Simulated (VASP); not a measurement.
Set up this calculation in VASP 6.6.1, as the native input.

```yaml
Task: single point
Functional: PBE
Dispersion: D3(BJ)
Potentials_or_basis: VASP PAW PBE potentials, release 64 (Hf_pv)
Cutoff: 400 eV
k_mesh: 12 × 12 × 1
Occupations: methfessel-paxton, width 0.1 eV
Spin: no spin polarisation
Dipole_correction: yes
Further_INCAR_settings: ALGO = Normal; EDIFF = 1e-06; NBANDS = 22; NELMDL = -8
```

The structure of Hf lies in POSCAR:

```
Hf
1.0
    3.0912746496      0.0000000000      0.0000000000
   -1.5456373248      2.6771223766      0.0000000000
    0.0000000000      0.0000000000     21.9067976069
Hf
3
Direct
    0.6666666667      0.3333333333      0.3195355216
    0.3333333333      0.6666666667      0.4299700648
    0.6666666667      0.3333333333      0.5483343560
```

One way to write it, as run:

INCAR

```
PREC = Accurate ; ENCUT = 400
EDIFF = 1E-6 ; ISMEAR = 1
SIGMA = 0.1 ; LREAL = F
LASPH = T ; NELM = 120
ALGO = Normal ; ISIF = 2
LWAVE = F ; LCHARG = F
LDIPOL = T ; IDIPOL = 3
DIPOL = 0.5 0.5 0.433 ; GGA = PE
IVDW = 12 ; NBANDS = 22
GGA_COMPAT = F ; NELMDL = -8
```

KPOINTS

```
regular mesh
0
Gamma
  12 12 1
```

Potentials or basis: VASP PAW PBE potentials, release 64 (Hf_pv).

Command:

```console
$ cat potpaw_PBE.64/Hf_pv/POTCAR > POTCAR
$ mpirun -np 1 vasp_std > vasp.out
```

It gave:

```yaml
Largest_force: 0.492 eV/Å
Band_gap_on_the_k_mesh: zero (band 15 reaches -0.32 eV, above the bottom of band 16 at -1.21 eV)
Dispersion_energy_per_atom: -0.313 eV
```

Caveat: spin-orbit coupling is left out, which moves the levels of the heavy elements.

Run time: 89 s on 1 thread of Intel(R) Xeon(R) Platinum 8559C (Emerald Rapids), on a shared host, peak memory 0.24 GiB.
